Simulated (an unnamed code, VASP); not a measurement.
**ScAl2Sb2As in VASP and in the unnamed code**

The input INCAR:

```
PREC     = Accurate       # precision mode
ENCUT    = 600            # plane-wave cutoff, eV
EDIFF    = 1E-6           # SCF threshold, eV
ISMEAR   = 0              # smearing method
SIGMA    = 0.1            # smearing width, eV
LREAL    = False          # projectors in reciprocal space
LASPH    = True           # aspherical terms in the spheres
NELM     = 60             # most SCF steps
ALGO     = Normal         # electronic algorithm
ISIF     = 3              # what is computed and relaxed
LWAVE    = False          # write WAVECAR
LCHARG   = False          # write CHGCAR
GGA      = PE             # functional
IBRION   = 2              # ionic algorithm
NSW      = 90             # ionic steps
EDIFFG   = -0.04          # ionic threshold
```

The input KPOINTS:

```
Automatic mesh
0
Gamma
  6 6 4
```

POSCAR

```
ScAl2Sb2As
1.0
    4.3838942900      0.0000000000      0.0000000000
   -2.1919471500      3.7965638200      0.0000000000
    0.0000000000      0.0000000000      7.2734964800
Sc Al Sb As
1 2 2 1
Direct
    0.0000000000      0.0000000000      0.5000000000
    0.6666666700      0.3333333300      0.6642119900
    0.3333333300      0.6666666700      0.3357880100
    0.6666666700      0.3333333300      0.2723650000
    0.3333333300      0.6666666700      0.7276350000
    0.0000000000      0.0000000000      0.0000000000
```

Input for the unnamed code:

```yaml
crystal:
  lattice:
    - [4.38389429, 0.0, 0.0]
    - [-2.19194715, 3.79656382, 0.0]
    - [0.0, 0.0, 7.27349648]
  atoms:
    - { symbol: Sc, position: [0.0, 0.0, 0.5] }
    - { symbol: Al, position: [0.66666667, 0.33333333, 0.66421199] }
    - { symbol: Al, position: [0.33333333, 0.66666667, 0.33578801] }
    - { symbol: Sb, position: [0.66666667, 0.33333333, 0.272365] }
    - { symbol: Sb, position: [0.33333333, 0.66666667, 0.727635] }
    - { symbol: As, position: [0.0, 0.0, 0.0] }
basis:
  ecutwfc: 420
kpoints:
  mp_grid: { grid: [6, 6, 4] }
hamiltonian:
  xc: pbe
scf:
  occupations: { method: gaussian, width: 0.1 }
  lower_state_search: "off"
output:
  forces: true
  stress: true
  eigenvalues: true
relax:
  adjacent_minimum: "off"
  f_tol: 0.04
  max_steps: 70
  cell: { stress_tol: 0.4 }
```

Change from the starting cell: species swapped into the LiYbCu2P2 type (P-3m1, No. 164).

Alike in both runs: task relaxation of cell and atoms; functional PBE; k mesh 6 × 6 × 4; occupations gaussian, width 0.1 eV; no spin polarisation.

|  | VASP | unnamed code |
| --- | --- | --- |
| version | VASP 6.6.1 | unnamed code |
| potentials or method | VASP PAW PBE potentials, release 64 (Sc_sv, Al, Sb, As) | scalar-relativistic, plane waves, PAW |
| plane-wave cutoff (eV) | 600 | 420 |
| valence electrons in the cell | 32 | 62 |

The unnamed code gave:

```
gap on the k mesh at the Fermi level, each at its own relaxed structure (eV)  : none
relaxed volume (Å³/atom)                                                      : 21.67
relaxed length of the cell vector where the two differ most in proportion (Å) : 5.586
```

**Question.** Which values does VASP return?

**Answer.** gap on the k mesh at the Fermi level, each at its own relaxed structure (eV): none; relaxed volume (Å³/atom): 21.65; relaxed length of the cell vector where the two differ most in proportion (Å): 5.582.

A gap of «none» marks a metal or a gap that the smearing closes. VASP's potentials hold 32 valence electrons a cell and the unnamed code's 62, so a difference there can come from the potentials and not from the codes.

Neither program's run includes spin-orbit coupling. Noted on VASP's run: too few bands were computed for a metal, which touches its energy and stress.

Cost of the runs:

|  | VASP | unnamed code |
| --- | --- | --- |
| wall time | not given | 67 s |
| run on | 1 core | 1 thread |
| processor | Intel Xeon Platinum 8488C (Sapphire Rapids) | Intel Xeon Gold 6455B (Sapphire Rapids) |
| launch command | `mpirun -np 1 vasp_std > vasp.out` | `dft run input.yaml --threads 1 --pin off --max-ram 2560MiB --backend cpu --events-out ev --progress --plain --runs-dir out` |

Each time is that of a single run on a shared host, so it is rough. The unnamed code's time covers its whole relaxation, of 16 steps. The unnamed code was a development build. These times show the scale of the cost.
